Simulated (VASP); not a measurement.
# GaN in VASP: single point with HSE06

Aim: the single point of GaN with HSE06.

All numbers are computed with VASP 6.6.1; they aren't measurements. Logs are shortened: lines on timing, memory, paths and dates and some standing lists are left out, and cuts for length are marked.

## Step 1: The cell of the first run

The cell holds a slab with vacuum, 2 atoms: a = 3.276 Å, b = 3.205 Å, c = 24.600 Å, α = 90.00°, β = 90.00°, γ = 120.74°.

## Step 2: Single point, HSE06 (uniaxial x strain +3.0%)

Input file POSCAR:

```
GaN
1.0
    3.2760570394      0.0000000000      0.0000000000
   -1.6380285197      2.7545132237      0.0000000000
    0.0000000000      0.0000000000     24.6000000000
Ga N
1 1
Direct
    0.3313968915      0.6627937830      0.3333333333
    0.6686031085      0.3372062170      0.3333333333
```

Input file INCAR.step1:

```
SYSTEM = GaN
PREC = Accurate
ENCUT = 520
EDIFF = 1E-5
ISMEAR = 0
SIGMA = 0.01
LREAL = .FALSE.
LASPH = .TRUE.
NELM = 120
ALGO = Normal
ISIF = 2
LWAVE = .TRUE.
LCHARG = .FALSE.
LDIPOL = .TRUE.
IDIPOL = 3
DIPOL = 0.5 0.5 0.333
GGA = PE
NBANDS = 16
GGA_COMPAT = .FALSE.
NELMDL = -8
```

Input file INCAR.step2:

```
SYSTEM = GaN
PREC = Accurate
ENCUT = 520
EDIFF = 1E-6
ISMEAR = 0
SIGMA = 0.01
LREAL = .FALSE.
LASPH = .TRUE.
NELM = 120
ALGO = Normal
ISIF = 2
LWAVE = .FALSE.
LCHARG = .FALSE.
LDIPOL = .TRUE.
IDIPOL = 3
DIPOL = 0.5 0.5 0.333
GGA = PE
LHFCALC = .TRUE.
HFSCREEN = 0.2079
PRECFOCK = Normal
ISTART = 1
NBANDS = 16
GGA_COMPAT = .FALSE.
```

Input file KPOINTS:

```
Automatic mesh
0
G
  6 6 1
  0 0 0
```

Potentials or basis: VASP PAW PBE potentials, release 64 (Ga_d, N).

Launch:

```console
> cat potpaw_PBE.64/Ga_d/POTCAR potpaw_PBE.64/N/POTCAR > POTCAR
> cp INCAR.step1 INCAR
> mpirun -np 1 vasp_std > vasp.out
> cp INCAR.step2 INCAR
> mpirun -np 1 vasp_std > vasp.out
```

OUTCAR:

```text
SYSTEM = GaN
   PREC = Accurate
   ENCUT = 520
   EDIFF = 1E-6
   ISMEAR = 0
   LREAL = .FALSE.
   LASPH = .TRUE.
   NELM = 120
   ISIF = 2
   GGA = PE
   LHFCALC = .TRUE.
   HFSCREEN = 0.2079
   PRECFOCK = Normal
   ISTART = 1

 ion  position               nearest neighbor table
   1  0.331  0.663  0.333-   2 1.86   2 1.87   2 1.87
   2  0.669  0.337  0.333-   1 1.86   1 1.87   1 1.87

  Warning from LATTYP: Monoclinic adjustment (A1->A3, A2->A1, A3->A2)!
  LATTYP: Found a base centered orthorhombic cell.
 ALAT       =     3.2760570394
 B/A-ratio  =     1.6816027258
 C/A-ratio  =     7.5090267673

  Lattice vectors:

 A1 = (   1.6380285197,  -2.7545132237,   0.0000000000)
 A2 = (   1.6380285197,   2.7545132237,   0.0000000000)
 A3 = (   0.0000000000,   0.0000000000,  24.6000000000)

Analysis of symmetry for initial positions (statically):
=====================================================================
 Subroutine PRICEL returns:
 Original cell was already a primitive cell.

 Routine SETGRP: Setting up the symmetry group for a
 base centered orthorhombic supercell.

 Subroutine GETGRP returns: Found  4 space group operations
 (whereof  2 operations were pure point group operations)
 out of a pool of  8 trial point group operations.

The static configuration has the point symmetry C_1h.
 The point group associated with its full space group is C_2v.

Analysis of symmetry for dynamics (positions and initial velocities):
=====================================================================
 Subroutine PRICEL returns:
 Original cell was already a primitive cell.

 Routine SETGRP: Setting up the symmetry group for a
 base centered orthorhombic supercell.

 Subroutine GETGRP returns: Found  4 space group operations
 (whereof  2 operations were pure point group operations)
 out of a pool of  8 trial point group operations.

The dynamic configuration has the point symmetry C_1h.
 The point group associated with its full space group is C_2v.

 Subroutine INISYM returns: Found  4 space group operations
 (whereof  2 operations are pure point group operations),
 and found     1 'primitive' translations

[... 90 lines left out ...]
   POTIM  = 0.5000    time-step for ionic-motion
   TEBEG  =    0.0;   TEEND  =   0.0 temperature during run
   PSTRESS=    0.0 pullay stress
   NELECT =      18.0000    total number of electrons
   NUPDOWN=      -1.0000    fix difference up-down
   EMIN   =  10.00;   EMAX   =-10.00  energy-range for DOS
   EFERMI =   0.00;   METHOD = LEGACY
   ISMEAR =     0;   SIGMA  =   0.01  broadening in eV -4-tet -1-fermi 0-gaus
   EFERMI_NEDOS =   21; number of points for ismear=-14 and -15
   IALGO  =     38    algorithm
   IMIX   =      1    mixing-type and parameters
     AMIX     =   0.40;   BMIX     =  1.00
     AMIX_MAG =   1.60;   BMIX_MAG =  1.00
  volume/ion in A,a.u.               =     110.99       749.03
  Fermi-wavevector in a.u.,A,eV,Ry     =   0.708579  1.339021  6.831278  0.502085
  Thomas-Fermi vector in A             =   1.794933
   LORBIT       =      0    0 simple, 1 ext, 2 COOP (PROOUT), +10 PAW based schemes
   GGA     = PE    functional components
   LHFCALC =     T    Hartree Fock is set to
   PRECFOCK=normal    Normal, Fast or Accurate (Low or Medium for compatibility)
   ENCUT4O =  -1.0   cutoff for four orbital integrals eV
   NKREDX  =     1    reduce k-point grid by
   NKREDY  =     1    reduce k-point grid by
   NKREDZ  =     1    reduce k-point grid by
   AEXX    =    0.2500 exact exchange contribution
   HFSCREEN=    0.2079 screening length (either q_TF or 0.3 A-1)
   HFSCREENC=   0.2079 screening length for correlation (either q_TF or 0.3 A-1)
   ENCUTFOCK=  -1.0 apply spherical cutoff to Coloumb kernel
   IVDW    =     0    specifies the selected vdW correction
   LEPSILON=     F    determine dielectric tensor
   LRPA    =     F    only Hartree local field effects (RPA)
 non-spin polarized calculation
 Gauss-broadening in eV      SIGMA  =   0.01
  energy-cutoff  :      520.00
  volume of cell :      221.99
 maximum number of plane-waves:      6030
  NGX = 20; NGY = 18; NGZ =144

 number of electron      18.0000001 magnetization

 dipolmoment           0.000000      0.000000     -0.000017 electrons x Angstroem

 Free energy of the ion-electron system (eV)
  ---------------------------------------------------
  ext. energy  EPLUGINS =         0.00000000
  ---------------------------------------------------
  free energy    TOTEN  =       -13.92482755 eV

  energy without entropy =      -13.92482755  energy(sigma->0) =      -13.92482755

 E-fermi :  -4.8890     XC(G=0):  -1.7331

 val. band max:       -5.0105318579   @ k =   0.3333   0.3333   0.0000
 cond. band min:      -1.6966354486   @ k =   0.0000   0.0000   0.0000
 fundamental gap:      3.3138964093
 Fermi energy:        -4.8889947189

 k-point     1 :       0.0000    0.0000    0.0000
  band No.  band energies     occupation
      1     -21.8858      2.00000
      2     -20.4564      2.00000
      3     -20.4481      2.00000
      4     -20.2883      2.00000
      5     -20.2798      2.00000
      6     -19.2397      2.00000
[... 224 lines left out ...]
      3     -20.3952      2.00000
      4     -20.2979      2.00000
      5     -20.1698      2.00000
      6     -17.7265      2.00000
[... 8 lines left out ...]
     15       5.7429      0.00000
     16       5.7632      0.00000

------------------------ aborting loop because EDIFF is reached ----------------------------------------

 vacuum level on the upper side and lower side of the slab       (xc-potential included)        -0.211        -0.209

  FORCE on cell =-STRESS in cart. coord.  units (eV):
  Direction    XX          YY          ZZ          XY          YZ          ZX
  --------------------------------------------------------------------------------------
  -------------------------------------------------------------------------------------
  Total       -2.4226836     -1.0582703      0.0271713      0.0000000      0.0000000      0.0000000
  in kB      -17.4854119     -7.6379317      0.1961054      0.0000000      0.0000000      0.0000000
  external PRESSURE =      -8.3090794 kB  Pullay stress =       0.0000000 kB

 VOLUME and BASIS-vectors are now :
 -----------------------------------------------------------------------------
  energy-cutoff  :      520.00
  volume of cell :      221.99
      direct lattice vectors                 reciprocal lattice vectors
     3.276057039  0.000000000  0.000000000     0.305244991  0.181520276  0.000000000
    -1.638028520  2.754513224  0.000000000     0.000000000  0.363040552  0.000000000
     0.000000000  0.000000000 24.600000000     0.000000000  0.000000000  0.040650407

 POSITION                                       TOTAL-FORCE (eV/Angst)
 -----------------------------------------------------------------------------------
      0.00000      1.82567      8.20000         0.000000      0.007717      0.000000
      1.63803      0.92884      8.20000        -0.000000     -0.007717      0.000000
 -----------------------------------------------------------------------------------
    total drift:                                0.000005     -0.000635     -0.000077

  FREE ENERGIE OF THE ION-ELECTRON SYSTEM (eV)
  ---------------------------------------------------
  free  energy   TOTEN  =       -13.9248275513 eV

  energy  without entropy=      -13.9248275513  energy(sigma->0) =      -13.92482755

 vacuum level on the upper side and lower side of the slab         0.832         0.834
```

OUTCAR.step1:

```text
SYSTEM = GaN
   PREC = Accurate
   ENCUT = 520
   EDIFF = 1E-5
   ISMEAR = 0
   LREAL = .FALSE.
   LASPH = .TRUE.
[... 466 lines left out ...]
      0.00000      1.82567      8.20000         0.000000     -0.011797      0.000000
      1.63803      0.92884      8.20000         0.000000      0.011797      0.000000
 -----------------------------------------------------------------------------------
    total drift:                               -0.000000     -0.000688      0.000271

  FREE ENERGIE OF THE ION-ELECTRON SYSTEM (eV)
  ---------------------------------------------------
  free  energy   TOTEN  =       -11.4381539774 eV

  energy  without entropy=      -11.4381539774  energy(sigma->0) =      -11.43815398

 vacuum level on the upper side and lower side of the slab         1.051         1.051
```

OSZICAR.step1:

```text
N       E                     dE             d eps       ncg     rms          rms(c)
DAV:   1     0.114132950623E+03    0.11413E+03   -0.76455E+03   440   0.890E+02
DAV:   2     0.513785600336E+01   -0.10900E+03   -0.10055E+03   536   0.202E+02
DAV:   3    -0.134382847536E+02   -0.18576E+02   -0.18350E+02   480   0.836E+01
[... 16 lines left out ...]
DAV:  20    -0.114379511706E+02   -0.84165E-04   -0.12929E-05   400   0.255E-02    0.818E-03
DAV:  21    -0.114381080365E+02   -0.15687E-03   -0.45076E-05   456   0.410E-02    0.133E-02
DAV:  22    -0.114381329186E+02   -0.24882E-04   -0.59623E-06   384   0.269E-02    0.647E-03
DAV:  23    -0.114381466182E+02   -0.13700E-04   -0.17939E-06   352   0.932E-03    0.132E-03
DAV:  24    -0.114381539774E+02   -0.73591E-05   -0.63413E-07   360   0.667E-03
   1 F= -.11438154E+02 E0= -.11438154E+02  d E =-.628703E-17
```

Run time: 28 min. Hardware: 1 thread of Intel Xeon Platinum 8488C (Sapphire Rapids), shared host; peak memory 0.48 GiB.

Results:

```yaml
Free_energy: -13.9248 eV
Largest_force: 0.008 eV/Å
Band_gap_on_the_k_mesh: 3.31 eV (least direct gap 3.48 eV)
```

Forces in eV/Å, atoms in the order of the input:
```
Ga   0.000  0.008  0.000
N    0.000 -0.008  0.000
```

Caveat: the cell differs from its parent crystal (uniaxial x strain +3.0%); the PAW data sets were made with another functional, which shifts forces and pressure a little.
